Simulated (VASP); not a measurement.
# NbSi2 in VASP: single point with PBE

Aim: the single point of NbSi2 with PBE.

Everything below comes from runs of VASP 6.6.1. Logs are shortened: lines on timing, memory, paths and dates and some standing lists are left out, and cuts for length are marked.

### 1 The cell of the first run

The typed cell holds 3 atoms: a = 3.636 Å, b = 3.636 Å, c = 3.874 Å, α = 90.00°, β = 90.00°, γ = 120.00°.

### 2 Single point, PBE

INCAR reads:

```
PREC = Accurate
ENCUT = 500
EDIFF = 1E-6
ISMEAR = 1
SIGMA = 0.0415
LREAL = F
LASPH = T
NELM = 120
ALGO = Normal
ISIF = 2
LWAVE = F
LCHARG = T
GGA = PE
LELF = T
LVHAR = T
NBANDS = 18
GGA_COMPAT = F
```

KPOINTS reads:

```
regular mesh
0
Gamma
  8 8 7
```

POSCAR reads:

```
NbSi2
1.0
    3.6361060000      0.0000000000      0.0000000000
   -1.8180530000      3.1489630000      0.0000000000
    0.0000000000      0.0000000000      3.8737600000
Nb Si
1 2
Direct
    0.0000000000      0.0000000000      0.0000000000
    0.3333000000      0.6667000000      0.5000000000
    0.6666000000      0.3333000000      0.5000000000
```

Potentials or basis: VASP PAW PBE potentials, release 64 (Nb_sv, Si).

On the command line:

```console
$ cat potpaw_PBE.64/Nb_sv/POTCAR potpaw_PBE.64/Si/POTCAR > POTCAR
$ mpirun -np 1 vasp_std > vasp.out
```

OUTCAR:

```text
PREC = Accurate
   ENCUT = 500
   EDIFF = 1E-6
   ISMEAR = 1
   LREAL = F
   LASPH = T
   NELM = 120
   ISIF = 2
   GGA = PE

 ion  position               nearest neighbor table
   1  0.000  0.000  0.000-   3 2.86   3 2.86   2 2.86   2 2.86   3 2.86   3 2.86   2 2.86   2 2.86
                             3 2.86   3 2.86   2 2.86   2 2.86
   2  0.333  0.667  0.500-   3 2.10   3 2.10   3 2.10   1 2.86   1 2.86   1 2.86   1 2.86   1 2.86
                             1 2.86
   3  0.667  0.333  0.500-   2 2.10   2 2.10   2 2.10   1 2.86   1 2.86   1 2.86   1 2.86   1 2.86
                             1 2.86

  LATTYP: Found a hexagonal cell.
 ALAT       =     3.6361060000
 C/A-ratio  =     1.0653594807

  Lattice vectors:

 A1 = (   3.6361060000,   0.0000000000,   0.0000000000)
 A2 = (  -1.8180530000,   3.1489630000,   0.0000000000)
 A3 = (   0.0000000000,   0.0000000000,   3.8737600000)

Analysis of symmetry for initial positions (statically):
=====================================================================
 Subroutine PRICEL returns:
 Original cell was already a primitive cell.

 Routine SETGRP: Setting up the symmetry group for a
 hexagonal supercell.

 Subroutine GETGRP returns: Found  4 space group operations
 (whereof  4 operations were pure point group operations)
 out of a pool of 24 trial point group operations.

The static configuration has the point symmetry C_2v.

Analysis of symmetry for dynamics (positions and initial velocities):
=====================================================================
 Subroutine PRICEL returns:
 Original cell was already a primitive cell.

 Routine SETGRP: Setting up the symmetry group for a
 hexagonal supercell.

 Subroutine GETGRP returns: Found  4 space group operations
 (whereof  4 operations were pure point group operations)
 out of a pool of 24 trial point group operations.

The dynamic configuration has the point symmetry C_2v.

 Subroutine INISYM returns: Found  4 space group operations
 (whereof  4 operations are pure point group operations),
 and found     1 'primitive' translations

----------------------------------------------------------------------------------------

                                     Primitive cell

  volume of cell :      44.3544

  direct lattice vectors                    reciprocal lattice vectors
     3.636106000  0.000000000  0.000000000     0.275019485  0.158782431  0.000000000
    -1.818053000  3.148963000  0.000000000     0.000000000  0.317564862  0.000000000
     0.000000000  0.000000000  3.873760000     0.000000000  0.000000000  0.258147123

  length of vectors
     3.636106000  3.636108454  3.873760000     0.317565076  0.317564862  0.258147123

  position of ions in fractional coordinates (direct lattice)
     0.000000000  0.000000000  0.000000000
     0.333300000  0.666700000  0.500000000
     0.666600000  0.333300000  0.500000000

  ion indices of the primitive-cell ions
   primitive index   ion index
                 1           1
                 2           2
                 3           3

----------------------------------------------------------------------------------------

 KPOINTS: regular mesh

Automatic generation of k-mesh.
 Grid dimensions read from file:
 generate k-points for:    8    8    7

 Generating k-lattice:

  Cartesian coordinates                     Fractional coordinates (reciprocal lattice)
     0.034377436  0.019847804  0.000000000     0.125000000  0.000000000  0.000000000
     0.000000000  0.039695608  0.000000000     0.000000000  0.125000000  0.000000000
     0.000000000  0.000000000  0.036878160     0.000000000  0.000000000  0.142857143

  Length of vectors
     0.039695635  0.039695608  0.036878160

  Shift w.r.t. Gamma in fractional coordinates (k-lattice)
     0.000000000  0.000000000  0.000000000

 Subroutine IBZKPT returns following result:
 ===========================================

 Found     84 irreducible k-points:

 Following reciprocal coordinates:
            Coordinates               Weight
  0.000000  0.000000  0.000000      1.000000
  0.125000  0.000000  0.000000      4.000000
  0.000000  0.125000  0.000000      2.000000
  0.250000  0.000000  0.000000      4.000000
  0.000000  0.250000  0.000000      2.000000
  0.375000 -0.000000  0.000000      4.000000
[... 16 lines left out ...]
  0.125000  0.000000  0.142857      8.000000
  0.000000  0.125000  0.142857      4.000000
 [... further k-points ...]
   k-points           NKPTS =     84   k-points in BZ     NKDIM =     84   number of bands    NBANDS=     18
   number of dos      NEDOS =    301   number of ions     NIONS =      3
   total plane-waves  NPLWV =  21952
   dimension x,y,z NGX =    28 NGY =   28 NGZ =   28
   dimension x,y,z NGXF=    56 NGYF=   56 NGZF=   56
   ions per type =               1   2
   NGX,Y,Z   is equivalent  to a cutoff of  12.80, 12.80, 12.02 a.u.
   NGXF,Y,Z  is equivalent  to a cutoff of  25.60, 25.60, 24.03 a.u.
 SYSTEM =  unknown system
   PREC   = accura    normal or accurate (medium, high low for compatibility)
   ISTART =      0    job   : 0-new  1-cont  2-samecut
   ICHARG =      2    charge: 1-file 2-atom 10-const
   ISPIN  =      1    spin polarized calculation?
   LNONCOLLINEAR =      F non collinear calculations
   LSORBIT =      F    spin-orbit coupling
   LASPH  =      T    aspherical Exc in radial PAW
   ENCUT  =  500.0 eV  36.75 Ry    6.06 a.u.   6.63  6.63  7.06*2*pi/ulx,y,z
   NELM   =    120;   NELMIN=  2; NELMDL= -5     # of ELM steps
   EDIFF  = 0.1E-05   stopping-criterion for ELM
   LREAL  =      F    real-space projection
   EDIFFG = 0.1E-04   stopping-criterion for IOM
   NSW    =      0    number of steps for IOM
   IBRION =     -1    ionic relax: 0-MD 1-quasi-New 2-CG
   NFREE  =      0    steps in history (QN), initial steepest desc. (CG)
   ISIF   =      2    stress and relaxation
   ISYM   =      2    0-nonsym 1-usesym 2-fastsym
   POTIM  = 0.5000    time-step for ionic-motion
   TEBEG  =    0.0;   TEEND  =   0.0 temperature during run
   PSTRESS=    0.0 pullay stress
   NELECT =      21.0000    total number of electrons
   NUPDOWN=      -1.0000    fix difference up-down
   EMIN   =  10.00;   EMAX   =-10.00  energy-range for DOS
   EFERMI =   0.00;   METHOD = LEGACY
   ISMEAR =     1;   SIGMA  =   0.04  broadening in eV -4-tet -1-fermi 0-gaus
   EFERMI_NEDOS =   21; number of points for ismear=-14 and -15
   IALGO  =     38    algorithm
   IMIX   =      4    mixing-type and parameters
     AMIX     =   0.40;   BMIX     =  1.00
     AMIX_MAG =   1.60;   BMIX_MAG =  1.00
  volume/ion in A,a.u.               =      14.78        99.77
  Fermi-wavevector in a.u.,A,eV,Ry     =   1.275956  2.411207 22.151148  1.628063
  Thomas-Fermi vector in A             =   2.408639
   LORBIT       =      0    0 simple, 1 ext, 2 COOP (PROOUT), +10 PAW based schemes
   GGA     = PE    functional components
   LHFCALC =     F    Hartree Fock is set to
   AEXX    =    0.0000 exact exchange contribution
   IVDW    =     0    specifies the selected vdW correction
   LEPSILON=     F    determine dielectric tensor
   LRPA    =     F    only Hartree local field effects (RPA)
 non-spin polarized calculation
 Methfessel and Paxton  Order N= 1 SIGMA  =   0.04
  energy-cutoff  :      500.00
  volume of cell :       44.35
 maximum number of plane-waves:      1160
 NGX is ok and might be reduce to    28

 number of electron      21.0000000 magnetization

 Free energy of the ion-electron system (eV)
  ---------------------------------------------------
  ext. energy  EPLUGINS =         0.00000000
  ---------------------------------------------------
  free energy    TOTEN  =       -19.41928363 eV

  energy without entropy =      -19.41805619  energy(sigma->0) =      -19.41887449

 E-fermi :  11.9447     XC(G=0): -11.8282

 val. band max:       11.9434820284   @ k =  -0.1250   0.3750   0.4286
 cond. band min:      11.9462416048   @ k =   0.1250   0.0000   0.2857
 fundamental gap:      0.0027595764
 Fermi energy:        11.9446586803

 k-point     1 :       0.0000    0.0000    0.0000
  band No.  band energies     occupation
      1     -43.7114      2.00000
      2     -19.8069      2.00000
      3     -19.7330      2.00000
      4     -19.7329      2.00000
      5      -2.2843      2.00000
      6       7.7900      2.00000
[... 10 lines left out ...]
     17      15.4508      0.00000
     18      19.1795      0.00000

 k-point     2 :       0.1250    0.0000    0.0000
  band No.  band energies     occupation
      1     -43.7098      2.00000
      2     -19.8034      2.00000
      3     -19.7554      2.00000
      4     -19.7382      2.00000
      5      -2.0472      2.00000
      6       6.8240      2.00000
[... 10 lines left out ...]
     17      16.2523      0.00000
     18      17.3187      0.00000

 k-point     3 :       0.0000    0.1250    0.0000
  band No.  band energies     occupation
      1     -43.7098      2.00000
      2     -19.8034      2.00000
      3     -19.7553      2.00000
      4     -19.7383      2.00000
      5      -2.0472      2.00000
      6       6.8233      2.00000
[... 10 lines left out ...]
     17      16.2525      0.00000
     18      17.3184      0.00000

 k-point     4 :       0.2500    0.0000    0.0000
  band No.  band energies     occupation
      1     -43.7060      2.00000
      2     -19.8088      2.00000
      3     -19.7952      2.00000
      4     -19.7508      2.00000
      5      -1.3542      2.00000
      6       4.9849      2.00000
[... 375 lines left out ...]
      4     -19.7319      2.00000
      5      -2.1210      2.00000
      6       6.6304      2.00000
[... 10 lines left out ...]
     17      16.2531      0.00000
     18      18.5511      0.00000

 k-point    23 :       0.1250    0.0000    0.1429
  band No.  band energies     occupation
      1     -43.7094      2.00000
      2     -19.8171      2.00000
      3     -19.7541      2.00000
      4     -19.7371      2.00000
      5      -1.8939      2.00000
      6       6.7222      2.00000
[... 10 lines left out ...]
     17      16.8288      0.00000
     18      17.8024      0.00000

 k-point    24 :       0.0000    0.1250    0.1429
  band No.  band energies     occupation
      1     -43.7094      2.00000
      2     -19.8171      2.00000
      3     -19.7540      2.00000
      4     -19.7372      2.00000
      5      -1.8939      2.00000
      6       6.7222      2.00000
[... 10 lines left out ...]
     17      16.8286      0.00000
     18      17.8025      0.00000

 [... further k-points ...]
[... 5 lines left out ...]
  --------------------------------------------------------------------------------------
  -------------------------------------------------------------------------------------
  Total        9.1249487      9.1367028     -4.0603881      0.0000000      0.0000000      0.0000000
  in kB      329.6129064    330.0374929   -146.6700111      0.0000000      0.0000000      0.0000000
  external PRESSURE =     170.9934627 kB  Pullay stress =       0.0000000 kB

 VOLUME and BASIS-vectors are now :
 -----------------------------------------------------------------------------
  energy-cutoff  :      500.00
  volume of cell :       44.35
      direct lattice vectors                 reciprocal lattice vectors
     3.636106000  0.000000000  0.000000000     0.275019485  0.158782431  0.000000000
    -1.818053000  3.148963000  0.000000000     0.000000000  0.317564862  0.000000000
     0.000000000  0.000000000  3.873760000     0.000000000  0.000000000  0.258147123

 POSITION                                       TOTAL-FORCE (eV/Angst)
 -----------------------------------------------------------------------------------
      0.00000      0.00000      0.00000        -0.000048     -0.000000      0.000000
     -0.00018      2.09941      1.93688         0.000024     -0.005508      0.000000
      1.81787      1.04955      1.93688         0.000024      0.005508      0.000000
 -----------------------------------------------------------------------------------
    total drift:                                0.000002     -0.000000     -0.000000

  FREE ENERGIE OF THE ION-ELECTRON SYSTEM (eV)
  ---------------------------------------------------
  free  energy   TOTEN  =       -19.4192836346 eV

  energy  without entropy=      -19.4180561939  energy(sigma->0) =      -19.41887449
```

Wall time 55 s (1 thread of Intel Xeon 8481C, shared host); peak memory 0.19 GiB.

Results:

| Property | Result |
| --- | --- |
| Free energy | -19.4193 eV |
| Pressure | 17.1 GPa |
| Largest force | 0.006 eV/Å |
| Band gap on the k mesh | zero (an odd number of electrons rules out a gap without spin polarisation) |

Forces in eV/Å, atoms in the order of the input:
```
Nb   0.000  0.000  0.000
Si   0.000 -0.006  0.000
Si   0.000  0.006  0.000
```

Stress tensor (GPa, compression positive):
```
 32.96   0.00   0.00
  0.00  33.00   0.00
  0.00   0.00 -14.67
```

Caveat: the stress differs along the axes, from -15 to 33 GPa; an odd number of electrons without spin polarisation forces a metal; a magnetic or distorted state may lie lower.
